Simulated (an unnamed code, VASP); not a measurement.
# One calculation of Hg, two programs

```
CELL_PARAMETERS angstrom
4.54000 -0.02270 -0.02270
-2.28966 3.94311 -0.00831
-0.01935 -0.01935 3.87000
ATOMIC_POSITIONS crystal
Hg 0.33333 0.66667 0.50000
Hg 0.00000 0.00000 0.00000
Hg 0.66667 0.33333 0.50000
```

Change from the starting cell: equal xy, yz and zx shear strains of -1 %.

Alike in both runs: task single point; functional PBEsol; k mesh 8 × 8 × 9; occupations fermi-dirac, width 0.05 eV; no spin polarisation.

```csv
,VASP,unnamed code
version,VASP 6.6.1,unnamed code
potentials or method,"VASP PAW PBE potentials, release 64 (Hg), cutoff 520 eV","all-electron LAPW, scalar-relativistic"
```

|  | VASP | unnamed code | unnamed code less VASP |
| --- | --- | --- | --- |
| pressure (GPa) | 8.6 | 7.8 | -0.84 |
| traceless stress, the component that is largest in VASP (GPa) | -8.87 | -8.29 | +0.578 |
| rms of the force components (eV/Å) | 0.077 | 0.073 | -0.0045 |

VASP's potentials were made for PBE, not for PBEsol. Atom by atom the forces differ by 0.005 eV/Å (rms over components). The unnamed code ran all-electron here, and VASP with PAW potentials.

Neither program's run includes spin-orbit coupling.

Cost of the runs:

- unnamed code: 165 s of wall time on 1 thread of an AMD EPYC 9R45 (Zen 5), started by `dft run input.yaml --threads 1 --pin off --max-ram 4096MiB --backend cpu --events-out ev --progress --plain --runs-dir out`.

Each time is that of a single run on a shared host, so it is rough. A time includes anything else that the run computed. The unnamed code was a development build. These times show the scale of the cost.
